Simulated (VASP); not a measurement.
Runs of VASP 6.6.1 on Gd. The structure is that of space group P6_3/mmc (No. 194), or close to it. The cells are those of the table. 

| level | spin | cell | k mesh | cutoff (eV) | smearing | second try | gap on the mesh (eV) | pressure (GPa) | moment (μB) |
| --- | --- | --- | --- | --- | --- | --- | --- | --- | --- |
| BLYP | collinear, ferromagnetic start | a = 3.694, b = 3.694, c = 5.895 Å, angles 90.0, 90.0, 120.0°, 2 atoms | 8 × 8 × 5 | 520 | fermi-dirac 0.05 eV | - | none | 0.0 | (b) |
| PBE | collinear, ferromagnetic start | a = 3.660, b = 3.660, c = 5.821 Å, angles 90.0, 90.0, 120.0°, 2 atoms | 8 × 8 × 5 | 520 | fermi-dirac 0.05 eV | - | none | -0.3 | (a) |
| PBEsol+D4 | collinear, ferromagnetic start | a = 3.534, b = 3.534, c = 5.662 Å, angles 90.0, 90.0, 120.0°, 2 atoms | 8 × 8 × 5 | 520 | fermi-dirac 0.05 eV | - | none | 0.1 | 15.13 |
| PBE | collinear, ferromagnetic start | a = 3.707, b = 3.707, c = 5.896 Å, angles 90.0, 90.0, 120.0°, 2 atoms | 8 × 8 × 5 | 520 | fermi-dirac 0.05 eV | - | none | -1.4 | 15.26 |
| PBE | non-collinear, typed start, SOC | a = 3.636, b = 3.636, c = 5.783 Å, angles 90.0, 90.0, 120.0°, 2 atoms | 6 × 6 × 4 | 520 | fermi-dirac 0.05 eV | - | - | 0.5 | 15.28 |
| PBE | collinear, ferromagnetic start | a = 3.636, b = 3.636, c = 5.783 Å, angles 90.0, 90.0, 120.0°, 2 atoms | 8 × 8 × 5 | 690 | gaussian 0.015 eV | not_converged | none | 0.6 | 15.19 |

Alike in all rows: task single point; potentials or basis VASP PAW PBE potentials, release 64 (Gd).

Estimate the missing entries.

(a) 15.25; (b) 14.93.

Caveats: semilocal functionals describe open f shells poorly, which spoils levels, moments and volumes; spin-orbit coupling is left out, which moves the levels of the heavy elements (at least some runs); the PAW data sets were made with another functional, which shifts forces and pressure a little (at least some runs).

A k mesh can miss the band edges, and rows without SOC leave out spin-orbit coupling on Gd.

A gap of «none» marks levels without a gap at the run's occupations.

Wall times with 2 atoms in the input: PBEsol+D4 single point, 2.6 min on one MPI rank; PBE single point (3 runs), 5.5 to 7.9 min each on 1 to 4 MPI ranks; BLYP single point, 31 min on one MPI rank; PBE single point with spin-orbit coupling, 36 min on one MPI rank. They ran on various Intel Xeon processors. Launch command of the longest: `mpirun -np 1 vasp_ncl > vasp.out`. The times give a sense of scale, and aren't a controlled comparison. The hosts were shared with other jobs.
